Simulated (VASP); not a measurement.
# CoSi2 (Fm-3m) in VASP: single point with PBE+D3(BJ)

Aim: the single point of CoSi2 with PBE+D3(BJ).

All numbers are computed with VASP 6.6.1; they aren't measurements. Logs are shortened: lines on timing, memory, paths and dates and some standing lists are left out, and cuts for length are marked.

### 1 The cell of the first run

The structure is cubic, space group Fm-3m (No. 225). The conventional cell has a = 5.305 Å, b = 5.305 Å, c = 5.305 Å, α = 90.00°, β = 90.00°, γ = 90.00°. Co (site symmetry m-3m) has 8 Si at 2.30 Å within 3.0 Å. Within 3.0 Å of Si (site symmetry -43m) lie 4 Co at 2.30 Å and 6 Si at 2.65 Å.

### 2 Single point, PBE+D3(BJ)

INCAR reads:

```
SYSTEM = CoSi2
PREC = Accurate
ENCUT = 600
EDIFF = 1E-6
ISMEAR = 0
SIGMA = 0.1
LREAL = .FALSE.
LASPH = .TRUE.
NELM = 120
ALGO = Normal
ISIF = 2
LWAVE = .FALSE.
LCHARG = .FALSE.
GGA = PE
IVDW = 12
NBANDS = 16
GGA_COMPAT = .FALSE.
```

KPOINTS reads:

```
regular mesh
0
G
  14 14 14
  0 0 0
```

POSCAR reads:

```
CoSi2
1.0
    0.0000000000      2.6522625897      2.6522625897
    2.6522625897      0.0000000000      2.6522625897
    2.6522625897      2.6522625897      0.0000000000
Co Si
1 2
Direct
    0.0000000000      0.0000000000      0.0000000000
    0.2500000000      0.2500000000      0.2500000000
    0.7500000000      0.7500000000      0.7500000000
```

Potentials or basis: VASP PAW PBE potentials, release 64 (Co, Si).

Run with:

```sh
$ cat potpaw_PBE.64/Co/POTCAR potpaw_PBE.64/Si/POTCAR > POTCAR
$ mpirun -np 1 vasp_std > vasp.out
```

OUTCAR:

```text
SYSTEM = CoSi2
   PREC = Accurate
   ENCUT = 600
   EDIFF = 1E-6
   ISMEAR = 0
   LREAL = .FALSE.
   LASPH = .TRUE.
   NELM = 120
   ISIF = 2
   GGA = PE
   IVDW = 12
 IVDW          = 12

 ion  position               nearest neighbor table
   1  0.000  0.000  0.000-   2 2.30   3 2.30   3 2.30   3 2.30   3 2.30   2 2.30   2 2.30   2 2.30

   2  0.250  0.250  0.250-   1 2.30   1 2.30   1 2.30   1 2.30   3 2.65   3 2.65   3 2.65   3 2.65
                             3 2.65   3 2.65
   3  0.750  0.750  0.750-   1 2.30   1 2.30   1 2.30   1 2.30   2 2.65   2 2.65   2 2.65   2 2.65
                             2 2.65   2 2.65

  LATTYP: Found a face centered cubic cell.
 ALAT       =     5.3045251794

  Lattice vectors:

 A1 = (   0.0000000000,   2.6522625897,   2.6522625897)
 A2 = (   2.6522625897,   0.0000000000,   2.6522625897)
 A3 = (   2.6522625897,   2.6522625897,   0.0000000000)

Analysis of symmetry for initial positions (statically):
=====================================================================
 Subroutine PRICEL returns:
 Original cell was already a primitive cell.

 Routine SETGRP: Setting up the symmetry group for a
 face centered cubic supercell.

 Subroutine GETGRP returns: Found 48 space group operations
 (whereof 48 operations were pure point group operations)
 out of a pool of 48 trial point group operations.

The static configuration has the point symmetry O_h .

Analysis of symmetry for dynamics (positions and initial velocities):
=====================================================================
 Subroutine PRICEL returns:
 Original cell was already a primitive cell.

 Routine SETGRP: Setting up the symmetry group for a
 face centered cubic supercell.

 Subroutine GETGRP returns: Found 48 space group operations
 (whereof 48 operations were pure point group operations)
 out of a pool of 48 trial point group operations.

The dynamic configuration has the point symmetry O_h .

 Subroutine INISYM returns: Found 48 space group operations
 (whereof 48 operations are pure point group operations),
 and found     1 'primitive' translations

----------------------------------------------------------------------------------------

                                     Primitive cell

  volume of cell :      37.3147

  direct lattice vectors                    reciprocal lattice vectors
     0.000000000  2.652262590  2.652262590    -0.188518287  0.188518287  0.188518287
     2.652262590  0.000000000  2.652262590     0.188518287 -0.188518287  0.188518287
     2.652262590  2.652262590  0.000000000     0.188518287  0.188518287 -0.188518287
[... 90 lines left out ...]
   IBRION =     -1    ionic relax: 0-MD 1-quasi-New 2-CG
   NFREE  =      0    steps in history (QN), initial steepest desc. (CG)
   ISIF   =      2    stress and relaxation
   ISYM   =      2    0-nonsym 1-usesym 2-fastsym
   POTIM  = 0.5000    time-step for ionic-motion
   TEBEG  =    0.0;   TEEND  =   0.0 temperature during run
   PSTRESS=    0.0 pullay stress
   NELECT =      17.0000    total number of electrons
   NUPDOWN=      -1.0000    fix difference up-down
   EMIN   =  10.00;   EMAX   =-10.00  energy-range for DOS
   EFERMI =   0.00;   METHOD = LEGACY
   ISMEAR =     0;   SIGMA  =   0.10  broadening in eV -4-tet -1-fermi 0-gaus
   EFERMI_NEDOS =   21; number of points for ismear=-14 and -15
   IALGO  =     38    algorithm
   IMIX   =      4    mixing-type and parameters
     AMIX     =   0.40;   BMIX     =  1.00
     AMIX_MAG =   1.60;   BMIX_MAG =  1.00
  volume/ion in A,a.u.               =      12.44        83.94
  Fermi-wavevector in a.u.,A,eV,Ry     =   1.259693  2.380474 21.590075  1.586826
  Thomas-Fermi vector in A             =   2.393240
   LORBIT       =      0    0 simple, 1 ext, 2 COOP (PROOUT), +10 PAW based schemes
   GGA     = PE    functional components
   LHFCALC =     F    Hartree Fock is set to
   AEXX    =    0.0000 exact exchange contribution
   IVDW    =    12    specifies the selected vdW correction
   LEPSILON=     F    determine dielectric tensor
   LRPA    =     F    only Hartree local field effects (RPA)
 non-spin polarized calculation
 Gauss-broadening in eV      SIGMA  =   0.10
  energy-cutoff  :      600.00
  volume of cell :       37.31
 maximum number of plane-waves:      1267
 NGX is ok and might be reduce to    30

 number of electron      17.0000000 magnetization

 Free energy of the ion-electron system (eV)
  ---------------------------------------------------
  ext. energy  EPLUGINS =         0.00000000
  ---------------------------------------------------
  free energy    TOTEN  =       -19.27702280 eV

  energy without entropy =      -19.27196721  energy(sigma->0) =      -19.27449500

 E-fermi :  10.5013     XC(G=0): -11.8801

 val. band max:       10.5012144299   @ k =   0.4286   0.2143   0.0714
 cond. band min:      10.5114431745   @ k =   0.3571   0.0714   0.0000
 fundamental gap:      0.0102287446
 Fermi energy:        10.5012753878

 k-point     1 :       0.0000    0.0000    0.0000
  band No.  band energies     occupation
      1      -2.8626      2.00000
      2       6.2793      2.00000
      3       6.2793      2.00000
      4       6.2793      2.00000
      5       8.4838      2.00000
      6       8.4838      2.00000
[... 433 lines left out ...]
      3       6.4243      2.00000
      4       6.4979      2.00000
      5       7.6441      2.00000
      6       8.6711      2.00000
[... 8 lines left out ...]
     15      18.9374      0.00000
     16      19.2336      0.00000

 [... further k-points ...]

------------------------ aborting loop because EDIFF is reached ----------------------------------------

 Edisp (eV)   -1.36662

 E8    (eV) :    -0.5754

  FORCE on cell =-STRESS in cart. coord.  units (eV):
  Direction    XX          YY          ZZ          XY          YZ          ZX
  --------------------------------------------------------------------------------------
  -------------------------------------------------------------------------------------
  Total      -0.05071    -0.05071    -0.05071    -0.00000     0.00000     0.00000
  in kB      -2.17713    -2.17713    -2.17713    -0.00000     0.00000     0.00000
  external pressure =       -2.18 kB  Pullay stress =        0.00 kB

 VOLUME and BASIS-vectors are now :
 -----------------------------------------------------------------------------
  energy-cutoff  :      600.00
  volume of cell :       37.31
      direct lattice vectors                 reciprocal lattice vectors
     0.000000000  2.652262590  2.652262590    -0.188518287  0.188518287  0.188518287
     2.652262590  0.000000000  2.652262590     0.188518287 -0.188518287  0.188518287
     2.652262590  2.652262590  0.000000000     0.188518287  0.188518287 -0.188518287

 POSITION                                       TOTAL-FORCE (eV/Angst)
 -----------------------------------------------------------------------------------
      0.00000      0.00000      0.00000        -0.000000     -0.000000      0.000000
      1.32613      1.32613      1.32613         0.000000     -0.000000     -0.000000
      3.97839      3.97839      3.97839        -0.000000      0.000000      0.000000
 -----------------------------------------------------------------------------------
    total drift:                                0.000000     -0.000000     -0.000000

  FREE ENERGIE OF THE ION-ELECTRON SYSTEM (eV)
  ---------------------------------------------------
  free  energy   TOTEN  =       -20.6436458110 eV

  energy  without entropy=      -20.6385902202  energy(sigma->0) =      -20.64111802
```

OSZICAR:

```text
N       E                     dE             d eps       ncg     rms          rms(c)
DAV:   1     0.669936272226E+02    0.66994E+02   -0.74684E+03  3344   0.114E+03
DAV:   2    -0.171503330532E+02   -0.84144E+02   -0.75075E+02  3648   0.219E+02
DAV:   3    -0.206272548664E+02   -0.34769E+01   -0.34182E+01  4392   0.484E+01
DAV:   4    -0.206868207730E+02   -0.59566E-01   -0.59535E-01  3936   0.594E+00
DAV:   5    -0.206885965137E+02   -0.17757E-02   -0.17756E-02  4456   0.108E+00    0.147E+01
DAV:   6    -0.240394180823E+02   -0.33508E+01   -0.23717E+01  3576   0.102E+02    0.170E+01
DAV:   7    -0.193115961723E+02    0.47278E+01   -0.10678E+01  4200   0.803E+01    0.341E+00
DAV:   8    -0.193078060829E+02    0.37901E-02   -0.68612E-01  3912   0.520E+00    0.186E+00
DAV:   9    -0.192769084201E+02    0.30898E-01   -0.78419E-02  4008   0.538E+00    0.478E-01
DAV:  10    -0.192771775793E+02   -0.26916E-03   -0.62564E-03  4768   0.119E+00    0.128E-01
DAV:  11    -0.192769990016E+02    0.17858E-03   -0.71290E-04  4368   0.502E-01    0.283E-02
DAV:  12    -0.192770233562E+02   -0.24355E-04   -0.64559E-05  3728   0.566E-02    0.155E-02
DAV:  13    -0.192770227963E+02    0.55984E-06   -0.48619E-06  4312   0.305E-02
   1 F= -.20643646E+02 E0= -.20641118E+02  d E =-.505559E-02
```

Wall time 1.8 min (1 thread of Intel Xeon 8481C, shared host); peak memory 0.23 GiB.

What came out:

```yaml
Free_energy: -20.6436 eV
Pressure: -0.2 GPa
Band_gap_on_the_k_mesh: zero (an odd number of electrons rules out a gap without spin polarisation)
Dispersion_energy_per_atom: -0.456 eV
```

Caveat: an odd number of electrons without spin polarisation forces a metal; a magnetic or distorted state may lie lower. Spin polarisation is off, so any magnetic state and its effect on volume and gap are missing.
